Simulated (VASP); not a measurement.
A run of VASP 6.6.1 is set up as follows.

Contents of POSCAR:

```
K
1.0
    4.3552219046      0.0000000000      0.0000000000
    0.0000000000      4.3552219046      0.0000000000
    0.0000000000      0.0000000000      4.3552219046
K
1
Direct
    0.0000000000      0.0000000000      0.0000000000
```

The input INCAR.step1:

```
SYSTEM = K
  ALGO = Normal
  EDIFF = 1E-5
  ENCUT = 550
  GGA = PE
  GGA_COMPAT = .FALSE.
  ISMEAR = -1
  LASPH = .TRUE.
  LCHARG = .FALSE.
  LREAL = .FALSE.
  LWAVE = .TRUE.
  NBANDS = 10
  NELM = 120
  PREC = Accurate
  SIGMA = 0.1
```

INCAR.step2

```
SYSTEM = K
  ALGO = Normal
  EDIFF = 1E-6
  ENCUT = 550
  GGA_COMPAT = .FALSE.
  ISIF = 2
  ISMEAR = -1
  ISTART = 1
  LASPH = .TRUE.
  LCHARG = .TRUE.
  LELF = .TRUE.
  LMIXTAU = .TRUE.
  LREAL = .FALSE.
  LVHAR = .TRUE.
  LWAVE = .FALSE.
  METAGGA = R2SCAN
  NBANDS = 10
  NELM = 120
  PREC = Accurate
  SIGMA = 0.1
```

File KPOINTS:

```
k-points
0
G
  8 8 8
  0 0 0
```

Potentials or basis: VASP PAW PBE potentials, release 64 (K_sv).

Run with:

```sh
$ cat potpaw_PBE.64/K_sv/POTCAR > POTCAR
$ cp INCAR.step1 INCAR
$ mpirun -np 1 vasp_std > vasp.out
$ cp INCAR.step2 INCAR
$ mpirun -np 1 vasp_std > vasp.out
```

Q: Predict the pressure.

A: -0.1 GPa.

Q: Predict the band gap on the k mesh.

A: Zero (an odd number of electrons rules out a gap without spin polarisation).

Caveat: the PAW data sets were made with another functional, which shifts forces and pressure a little.

Cost: the r2SCAN single point behind this took 49 s on one MPI rank of Intel Xeon 6975P-C (Granite Rapids). The host was shared with other jobs, which can slow a run.
